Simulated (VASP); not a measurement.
A run of VASP 6.6.1 is set up as follows.

File INCAR:

```
SYSTEM = H4C7BrN
PREC = Accurate
ENCUT = 520
EDIFF = 1E-7
ISMEAR = -1
SIGMA = 0.1
LREAL = .FALSE.
LASPH = .TRUE.
NELM = 60
ALGO = Normal
ISIF = 2
LWAVE = .FALSE.
LCHARG = .FALSE.
GGA = PE
NBANDS = 34
```

KPOINTS

```
regular mesh
0
G
  3 3 3
  0 0 0
```

File POSCAR:

```
H4C7BrN
1.0
    5.7155560000     -0.8767680000     -0.4830970000
   -0.0702920000      6.0523090000     -0.9329680000
   -1.1477310000      0.0285620000      5.4013050000
Br N C H
1 1 7 4
Direct
    0.7078421469      0.2285065281      0.5454529408
    0.8649252425      0.8538238621      0.7445182471
    0.1236075887      0.5928988430      0.5027720344
    0.8644748789      0.5613657829      0.0500570755
    0.8734195723      0.1395331105      0.0771595572
    0.5560289909      0.5863488033      0.2469465449
    0.3059652633      0.9671615463      0.9474483804
    0.2118940798      0.4430302062      0.9168211015
    0.0697930701      0.9850832183      0.4916428424
    0.4977526345      0.3059125711      0.0519632652
    0.4964911366      0.6731252433      1.0911551358
    0.2791614280      0.6017205308      0.4952812420
    0.2887932912      0.8570128815      0.0852160296
```

Potentials or basis: VASP PAW PBE potentials, release 64 (Br, N, C, H).

Run with:

```console
$ cat potpaw_PBE.64/Br/POTCAR potpaw_PBE.64/N/POTCAR potpaw_PBE.64/C/POTCAR potpaw_PBE.64/H/POTCAR > POTCAR
$ mpirun -np 1 vasp_std > vasp.out
```

Problem. Estimate the largest force.

Solution. 11.727 eV/Å.

Problem. Predict the band gap on the k mesh.

Solution. Zero (bands 22 and 23 overlap by 0.07 eV).

Problem. What does it give for the pressure?

Solution. -13.6 GPa.

Forces in eV/Å, atoms in the order of the input:
```
Br    0.146  -0.448   0.328
N     2.140   2.165   0.406
C   -11.417   2.298   1.375
C     0.316  -0.789   1.723
C     0.505  -0.667  -1.144
C     0.458  -3.619  -1.048
C    -1.133   1.132  -2.240
C     0.205   0.398   0.529
C    -1.260  -2.004   2.430
H    -0.751   1.370   0.453
H    -0.055   1.391  -1.686
H    11.323  -1.102  -1.543
H    -0.475  -0.125   0.417
```

Caveat: the k points lie up to 0.40 Å⁻¹ apart.

Run time: the PBE single point behind this (13 atoms in its input) took 2.4 min on one MPI rank of Intel Xeon (Emerald Rapids). The host was shared, so the time is rough.
